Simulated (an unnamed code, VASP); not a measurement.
# Bi2Se3 in VASP and in the unnamed code

```xyz
5
Lattice="2.0715 1.1960 10.3090 -2.0715 1.1960 10.3090 0.0000 -2.3920 10.3090" Properties=species:S:1:pos:R:3 pbc="T T T"
Bi    0.0000    0.0000   12.3955
Bi    0.0000    0.0000   18.5314
Se    0.0000    0.0000    0.0000
Se    0.0000    0.0000    6.5472
Se    0.0000    0.0000   24.3797
```

Change from the starting cell: strain +0.000 along x and y, +0.080 along z, atoms carried along.

Alike in both runs: task single point; functional PBE; k mesh 12 × 12 × 12; occupations gaussian, width 0.03 eV; no spin polarisation.

|  | VASP | unnamed code |
| --- | --- | --- |
| version | VASP 6.6.1 | unnamed code |
| potentials or method | VASP PAW PBE potentials, release 64 (Bi_d, Se) | scalar-relativistic, plane waves, PAW |
| plane-wave cutoff (eV) | 520 | 420 |
| valence electrons in the cell | 48 | 78 |

|  | VASP | unnamed code | unnamed code less VASP |
| --- | --- | --- | --- |
| gap on the k mesh at the Fermi level (eV) | 0.51 | 0.51 | +0.001 |
| least direct gap on the mesh (eV) | 0.51 | 0.51 | +0.001 |
| pressure (GPa) | -1.9 | -1.9 | -0.01 |
| traceless stress, the component that is largest in VASP (GPa) | -2.12 | -2.12 | -0.005 |
| rms of the force components (eV/Å) | 0.222 | 0.226 | +0.0036 |

Atom by atom the forces differ by 0.004 eV/Å (rms over components). VASP's potentials hold 48 valence electrons a cell and the unnamed code's 78, so a difference there can come from the potentials and not from the codes.

Spin-orbit coupling is off throughout.

How long it took:

|  | VASP | unnamed code |
| --- | --- | --- |
| wall time | not given | 34 s |
| run on | 1 core | 1 thread |
| processor | virtual AMD Turin | Intel Xeon 6975P-C (Granite Rapids) |
| launch command | `mpirun -np 1 vasp_std > vasp.out` | `dft run input.yaml --threads 1 --pin off --max-ram 2560MiB --backend cpu --events-out ev --progress --plain --runs-dir out` |

Each time is that of a single run on a host shared with other jobs, which can slow it. A time includes anything else that the run computed. The unnamed code was a development build. These times show the scale of the cost.
